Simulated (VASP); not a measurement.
# Sc5S in VASP: a series of runs

Runs on Sc5S. Level: PBE. Tasks: single point.

All numbers are computed with VASP 6.6.1; they aren't measurements. Logs are shortened: lines on timing, memory, paths and dates and some standing lists are left out, and cuts for length are marked.

## (1) The cell of the first run

The typed cell holds 6 atoms: a = 6.734 Å, b = 6.734 Å, c = 3.180 Å, α = 90.00°, β = 90.00°, γ = 90.00°.

The cell was generated, and may not be a known phase.

## (2) Single point, PBE

The input, INCAR:

```
ALGO     = Normal         # electronic algorithm
EDIFF    = 1E-6           # SCF threshold, eV
ENCUT    = 500            # plane-wave cutoff, eV
GGA      = PE             # functional
GGA_COMPAT= False        
ISIF     = 2              # what is computed and relaxed
ISMEAR   = 0              # smearing method
LASPH    = True           # aspherical terms in the spheres
LCHARG   = False          # write CHGCAR
LREAL    = False          # projectors in reciprocal space
LWAVE    = False          # write WAVECAR
NBANDS   = 40             # bands
NELM     = 120            # most SCF steps
PREC     = Accurate       # precision mode
SIGMA    = 0.2            # smearing width, eV
```

The input, KPOINTS:

```
k-points
0
Gamma
  3 3 4
```

The input, POSCAR:

```
Sc5S
1.0
    6.7340134379      0.0000000000      0.0000000000
    0.0000000000      6.7340134379      0.0000000000
    0.0000000000      0.0000000000      3.1802084305
Sc S
5 1
Direct
    0.8047148132      0.5000000000      0.7311322630
    0.1952851868      0.5000000000      0.7311322630
    0.5000000000      0.8047148132      0.7311322630
    0.5000000000      0.1952851868      0.7311322630
    0.0000000000      0.0000000000      1.2317596181
    0.5000000000      0.5000000000      0.2311649198
```

Potentials or basis: VASP PAW PBE potentials, release 64 (Sc_sv, S).

Run with:

```bash
$ cat potpaw_PBE.64/Sc_sv/POTCAR potpaw_PBE.64/S/POTCAR > POTCAR
$ mpirun -np 1 vasp_std > vasp.out
```

OUTCAR:

```text
EDIFF = 1E-6
   ENCUT = 500
   GGA = PE
   ISIF = 2
   ISMEAR = 0
   LASPH = True
   LREAL = False
   NELM = 120
   PREC = Accurate

 ion  position               nearest neighbor table
   1  0.805  0.500  0.731-   6 2.60   6 2.60   2 2.63   4 2.90   3 2.90
   2  0.195  0.500  0.731-   6 2.60   6 2.60   1 2.63   4 2.90   3 2.90
   3  0.500  0.805  0.731-   6 2.60   6 2.60   4 2.63   1 2.90   2 2.90
   4  0.500  0.195  0.731-   6 2.60   6 2.60   3 2.63   1 2.90   2 2.90
   5  0.000  0.000  0.232-
   6  0.500  0.500  0.231-   1 2.60   2 2.60   3 2.60   4 2.60   1 2.60   2 2.60   3 2.60   4 2.60

  LATTYP: Found a simple tetragonal cell.
 ALAT       =     6.7340134379
 C/A-ratio  =     0.4722604818

  Lattice vectors:

 A1 = (   6.7340134379,   0.0000000000,   0.0000000000)
 A2 = (   0.0000000000,   6.7340134379,   0.0000000000)
 A3 = (   0.0000000000,   0.0000000000,   3.1802084305)

Analysis of symmetry for initial positions (statically):
=====================================================================
 Subroutine PRICEL returns:
 Original cell was already a primitive cell.

 Routine SETGRP: Setting up the symmetry group for a
 simple tetragonal supercell.

 Subroutine GETGRP returns: Found  8 space group operations
 (whereof  8 operations were pure point group operations)
 out of a pool of 16 trial point group operations.

The static configuration has the point symmetry C_4v.

Analysis of symmetry for dynamics (positions and initial velocities):
=====================================================================
 Subroutine PRICEL returns:
 Original cell was already a primitive cell.

 Routine SETGRP: Setting up the symmetry group for a
 simple tetragonal supercell.

 Subroutine GETGRP returns: Found  8 space group operations
 (whereof  8 operations were pure point group operations)
 out of a pool of 16 trial point group operations.

The dynamic configuration has the point symmetry C_4v.

 Subroutine INISYM returns: Found  8 space group operations
 (whereof  8 operations are pure point group operations),
 and found     1 'primitive' translations

----------------------------------------------------------------------------------------

                                     Primitive cell

  volume of cell :     144.2127

  direct lattice vectors                    reciprocal lattice vectors
     6.734013438  0.000000000  0.000000000     0.148499852  0.000000000  0.000000000
     0.000000000  6.734013438  0.000000000     0.000000000  0.148499852  0.000000000
     0.000000000  0.000000000  3.180208431     0.000000000  0.000000000  0.314444799

  length of vectors
     6.734013438  6.734013438  3.180208431     0.148499852  0.148499852  0.314444799

  position of ions in fractional coordinates (direct lattice)
     0.804714813  0.500000000  0.731132263
     0.195285187  0.500000000  0.731132263
     0.500000000  0.804714813  0.731132263
     0.500000000  0.195285187  0.731132263
     0.000000000  0.000000000  0.231759618
     0.500000000  0.500000000  0.231164920

  ion indices of the primitive-cell ions
   primitive index   ion index
                 1           1
                 2           2
                 3           3
                 4           4
                 5           5
                 6           6

----------------------------------------------------------------------------------------

 KPOINTS: k-points

Automatic generation of k-mesh.
 Grid dimensions read from file:
 generate k-points for:    3    3    4

 Generating k-lattice:

  Cartesian coordinates                     Fractional coordinates (reciprocal lattice)
     0.049499951  0.000000000  0.000000000     0.333333333  0.000000000  0.000000000
     0.000000000  0.049499951  0.000000000     0.000000000  0.333333333  0.000000000
     0.000000000  0.000000000  0.078611200     0.000000000  0.000000000  0.250000000

  Length of vectors
     0.049499951  0.049499951  0.078611200

  Shift w.r.t. Gamma in fractional coordinates (k-lattice)
     0.000000000  0.000000000  0.000000000

 Subroutine IBZKPT returns following result:
 ===========================================

 Found      9 irreducible k-points:

 Following reciprocal coordinates:
            Coordinates               Weight
  0.000000  0.000000  0.000000      1.000000
  0.333333  0.000000  0.000000      4.000000
  0.333333  0.333333  0.000000      4.000000
  0.000000  0.000000  0.250000      2.000000
  0.333333  0.000000  0.250000      8.000000
  0.333333  0.333333  0.250000      8.000000
  0.000000  0.000000  0.500000      1.000000
  0.333333  0.000000  0.500000      4.000000
  0.333333  0.333333  0.500000      4.000000
   k-points           NKPTS =      9   k-points in BZ     NKDIM =      9   number of bands    NBANDS=     40
   number of dos      NEDOS =    301   number of ions     NIONS =      6
   total plane-waves  NPLWV =  60000
   dimension x,y,z NGX =    50 NGY =   50 NGZ =   24
   dimension x,y,z NGXF=   100 NGYF=  100 NGZF=   48
   ions per type =               5   1
   NGX,Y,Z   is equivalent  to a cutoff of  12.34, 12.34, 12.55 a.u.
   NGXF,Y,Z  is equivalent  to a cutoff of  24.69, 24.69, 25.09 a.u.
 SYSTEM =  unknown system
   PREC   = accura    normal or accurate (medium, high low for compatibility)
   ISTART =      0    job   : 0-new  1-cont  2-samecut
   ICHARG =      2    charge: 1-file 2-atom 10-const
   ISPIN  =      1    spin polarized calculation?
   LNONCOLLINEAR =      F non collinear calculations
   LSORBIT =      F    spin-orbit coupling
   LASPH  =      T    aspherical Exc in radial PAW
   ENCUT  =  500.0 eV  36.75 Ry    6.06 a.u.  12.28 12.28  5.80*2*pi/ulx,y,z
   NELM   =    120;   NELMIN=  2; NELMDL= -5     # of ELM steps
   EDIFF  = 0.1E-05   stopping-criterion for ELM
   LREAL  =      F    real-space projection
   EDIFFG = 0.1E-04   stopping-criterion for IOM
   NSW    =      0    number of steps for IOM
   IBRION =     -1    ionic relax: 0-MD 1-quasi-New 2-CG
   NFREE  =      0    steps in history (QN), initial steepest desc. (CG)
   ISIF   =      2    stress and relaxation
   ISYM   =      2    0-nonsym 1-usesym 2-fastsym
   POTIM  = 0.5000    time-step for ionic-motion
   TEBEG  =    0.0;   TEEND  =   0.0 temperature during run
   PSTRESS=    0.0 pullay stress
   NELECT =      61.0000    total number of electrons
   NUPDOWN=      -1.0000    fix difference up-down
   EMIN   =  10.00;   EMAX   =-10.00  energy-range for DOS
   EFERMI =   0.00;   METHOD = LEGACY
   ISMEAR =     0;   SIGMA  =   0.20  broadening in eV -4-tet -1-fermi 0-gaus
   EFERMI_NEDOS =   21; number of points for ismear=-14 and -15
   IALGO  =     38    algorithm
   IMIX   =      4    mixing-type and parameters
     AMIX     =   0.40;   BMIX     =  1.00
     AMIX_MAG =   1.60;   BMIX_MAG =  1.00
  volume/ion in A,a.u.               =      24.04       162.20
  Fermi-wavevector in a.u.,A,eV,Ry     =   1.228901  2.322286 20.547490  1.510198
  Thomas-Fermi vector in A             =   2.363809
   LORBIT       =      0    0 simple, 1 ext, 2 COOP (PROOUT), +10 PAW based schemes
   GGA     = PE    functional components
   LHFCALC =     F    Hartree Fock is set to
   AEXX    =    0.0000 exact exchange contribution
   IVDW    =     0    specifies the selected vdW correction
   LEPSILON=     F    determine dielectric tensor
   LRPA    =     F    only Hartree local field effects (RPA)
 non-spin polarized calculation
 Gauss-broadening in eV      SIGMA  =   0.20
  energy-cutoff  :      500.00
  volume of cell :      144.21
 maximum number of plane-waves:      3675
 NGX is ok and might be reduce to    50

 number of electron      61.0000012 magnetization

 Free energy of the ion-electron system (eV)
  ---------------------------------------------------
  ext. energy  EPLUGINS =         0.00000000
  ---------------------------------------------------
  free energy    TOTEN  =       -35.55784328 eV

  energy without entropy =      -35.38790260  energy(sigma->0) =      -35.47287294

 E-fermi :   4.0402     XC(G=0):  -9.7098

 val. band max:        4.0199649735   @ k =   0.3333   0.3333   0.0000
 cond. band min:       4.0615735777   @ k =   0.3333   0.0000   0.5000
 fundamental gap:      0.0416086042
 Fermi energy:         4.0401573158

 k-point     1 :       0.0000    0.0000    0.0000
  band No.  band energies     occupation
      1     -46.2296      2.00000
      2     -45.5600      2.00000
      3     -45.4768      2.00000
      4     -45.4097      2.00000
      5     -45.4097      2.00000
      6     -24.8038      2.00000
[... 32 lines left out ...]
     39       5.5036      0.00000
     40       6.0045      0.00000

 k-point     2 :       0.3333    0.0000    0.0000
  band No.  band energies     occupation
      1     -46.2296      2.00000
      2     -45.5446      2.00000
      3     -45.5030      2.00000
      4     -45.4097      2.00000
      5     -45.3989      2.00000
      6     -24.8041      2.00000
[... 32 lines left out ...]
     39       6.0435      0.00000
     40       6.2084      0.00000

 k-point     3 :       0.3333    0.3333    0.0000
  band No.  band energies     occupation
      1     -46.2296      2.00000
      2     -45.5320      2.00000
      3     -45.5098      2.00000
      4     -45.4384      2.00000
      5     -45.3760      2.00000
      6     -24.8039      2.00000
[... 32 lines left out ...]
     39       5.4961      0.00000
     40       6.1229      0.00000

 k-point     4 :       0.0000    0.0000    0.2500
  band No.  band energies     occupation
      1     -46.2169      2.00000
      2     -45.5448      2.00000
      3     -45.4628      2.00000
      4     -45.3959      2.00000
      5     -45.3959      2.00000
      6     -24.7949      2.00000
[... 32 lines left out ...]
     39       5.5104      0.00000
     40       5.7627      0.00000

 k-point     5 :       0.3333    0.0000    0.2500
  band No.  band energies     occupation
      1     -46.2169      2.00000
      2     -45.5296      2.00000
      3     -45.4886      2.00000
      4     -45.3959      2.00000
      5     -45.3853      2.00000
      6     -24.7943      2.00000
[... 32 lines left out ...]
     39       5.6338      0.00000
     40       5.9215      0.00000

 k-point     6 :       0.3333    0.3333    0.2500
  band No.  band energies     occupation
      1     -46.2169      2.00000
      2     -45.5172      2.00000
      3     -45.4954      2.00000
      4     -45.4242      2.00000
      5     -45.3627      2.00000
      6     -24.7943      2.00000
[... 32 lines left out ...]
     39       5.6061      0.00000
     40       5.8715      0.00000

 k-point     7 :       0.0000    0.0000    0.5000
  band No.  band energies     occupation
      1     -46.2042      2.00000
      2     -45.5296      2.00000
      3     -45.4488      2.00000
      4     -45.3821      2.00000
      5     -45.3821      2.00000
      6     -24.9160      2.00000
[... 32 lines left out ...]
     39       5.8958      0.00000
     40       6.4194      0.00000

 k-point     8 :       0.3333    0.0000    0.5000
  band No.  band energies     occupation
      1     -46.2042      2.00000
      2     -45.5146      2.00000
      3     -45.4743      2.00000
      4     -45.3820      2.00000
      5     -45.3716      2.00000
      6     -24.9160      2.00000
[... 32 lines left out ...]
     39       6.1231      0.00000
     40       6.1765      0.00000

 k-point     9 :       0.3333    0.3333    0.5000
  band No.  band energies     occupation
      1     -46.2042      2.00000
      2     -45.5024      2.00000
      3     -45.4809      2.00000
      4     -45.4099      2.00000
      5     -45.3493      2.00000
      6     -24.9161      2.00000
[... 32 lines left out ...]
     39       5.8538      0.00000
     40       5.9016      0.00000

------------------------ aborting loop because EDIFF is reached ----------------------------------------

  FORCE on cell =-STRESS in cart. coord.  units (eV):
  Direction    XX          YY          ZZ          XY          YZ          ZX
  --------------------------------------------------------------------------------------
  -------------------------------------------------------------------------------------
  Total        0.2639057      0.2639057      0.0415933      0.0000000      0.0000000      0.0000000
  in kB        2.9319445      2.9319445      0.4620939      0.0000000      0.0000000      0.0000000
  external PRESSURE =       2.1086610 kB  Pullay stress =       0.0000000 kB

 VOLUME and BASIS-vectors are now :
 -----------------------------------------------------------------------------
  energy-cutoff  :      500.00
  volume of cell :      144.21
      direct lattice vectors                 reciprocal lattice vectors
     6.734013438  0.000000000  0.000000000     0.148499852  0.000000000  0.000000000
     0.000000000  6.734013438  0.000000000     0.000000000  0.148499852  0.000000000
     0.000000000  0.000000000  3.180208431     0.000000000  0.000000000  0.314444799

 POSITION                                       TOTAL-FORCE (eV/Angst)
 -----------------------------------------------------------------------------------
      5.41896      3.36701      2.32515         0.029034      0.000000      0.000748
      1.31505      3.36701      2.32515        -0.029034     -0.000000      0.000748
      3.36701      5.41896      2.32515        -0.000000      0.029034      0.000748
      3.36701      1.31505      2.32515        -0.000000     -0.029034      0.000748
      0.00000      0.00000      0.73704        -0.000000      0.000000     -0.002095
      3.36701      3.36701      0.73515        -0.000000     -0.000000     -0.000899
 -----------------------------------------------------------------------------------
    total drift:                                0.000000     -0.000000     -0.000609

  FREE ENERGIE OF THE ION-ELECTRON SYSTEM (eV)
  ---------------------------------------------------
  free  energy   TOTEN  =       -35.5578432849 eV

  energy  without entropy=      -35.3879025979  energy(sigma->0) =      -35.47287294
```

It used 59 s of CPU time on 1 thread of Intel(R) Xeon(R) Processor (Emerald Rapids), on a shared host.

What came out:

| Item | Value |
| --- | --- |
| Free energy | -35.5578 eV |
| Pressure | 0.2 GPa |
| Largest force | 0.029 eV/Å |
| Band gap on the k mesh | zero (an odd number of electrons rules out a gap without spin polarisation) |

Forces on the atoms (eV/Å):
```
Sc   0.029  0.000  0.001
Sc  -0.029  0.000  0.001
Sc   0.000  0.029  0.001
Sc   0.000 -0.029  0.001
Sc   0.000  0.000 -0.002
S    0.000  0.000 -0.001
```

Caveat: the k points lie up to 0.49 Å⁻¹ apart, too coarse for converged energies and pressures of a metal.

## (3) Single point, PBE

This run uses another cell than the first one, of 21.91 Å³/atom.

The input, INCAR:

```
SYSTEM = Sc5S
  PREC = Accurate
  ENCUT = 500
  EDIFF = 1E-6
  ISMEAR = 0
  SIGMA = 0.2
  LREAL = .False.
  LASPH = .True.
  NELM = 120
  ALGO = Normal
  ISIF = 2
  LWAVE = .False.
  LCHARG = .True.
  GGA = PE
  LELF = .True.
  LVHAR = .True.
  NBANDS = 40
  GGA_COMPAT = .False.
```

The input, KPOINTS:

```
Automatic mesh
0
Gamma
  5 5 2
  0 0 0
```

The input, POSCAR:

```
Sc5S
1.0
    3.3225864825      0.0000000000      0.0000000000
    0.0000000000      3.3225864825      0.0000000000
    0.0000000000      0.0000000000     11.9056237186
Sc S
5 1
Direct
    0.5000000000      0.5000000000      0.3075525022
    0.5000000000      0.5000000000      0.6924474978
    0.0000000000      0.0000000000      0.1265911547
    0.0000000000      0.0000000000      0.8734088453
    0.0000000000      0.0000000000      0.5000000000
    0.5000000000      0.5000000000      0.0000000000
```

Potentials or basis: VASP PAW PBE potentials, release 64 (Sc_sv, S).

Run with:

```bash
$ cat potpaw_PBE.64/Sc_sv/POTCAR potpaw_PBE.64/S/POTCAR > POTCAR
$ mpirun -np 1 vasp_std > vasp.out
```

Wall time 76 s (1 thread of Intel Xeon 8481C, shared host); peak memory 0.23 GiB.

Results (log left out):

* Free energy: -38.1109 eV
* Pressure: 0.3 GPa
* Largest force: 0.054 eV/Å
* Band gap on the k mesh: zero (an odd number of electrons rules out a gap without spin polarisation)

Forces in eV/Å, atoms in the order of the input:
```
Sc   0.000  0.000  0.027
Sc   0.000  0.000 -0.027
Sc   0.000  0.000  0.054
Sc   0.000  0.000 -0.054
Sc   0.000  0.000  0.000
S    0.000  0.000  0.000
```

Levels at points of the mesh, in eV from the Fermi level:
```
           k point  band 27  band 28  band 29  band 30  band 31  band 32  band 33  band 34
(0.00, 0.00, 0.00)    -2.30    -1.25    -0.97    -0.33    -0.16     0.78     1.09     1.33
(0.00, 0.00, 0.50)    -1.91    -1.24    -0.92    -0.59     0.22     0.75     0.86     1.03
```

Caveat: the k points lie up to 0.38 Å⁻¹ apart, too coarse for converged energies and pressures of a metal.

The gap in the log of VASP goes by the Fermi energy; the results here count the filled bands.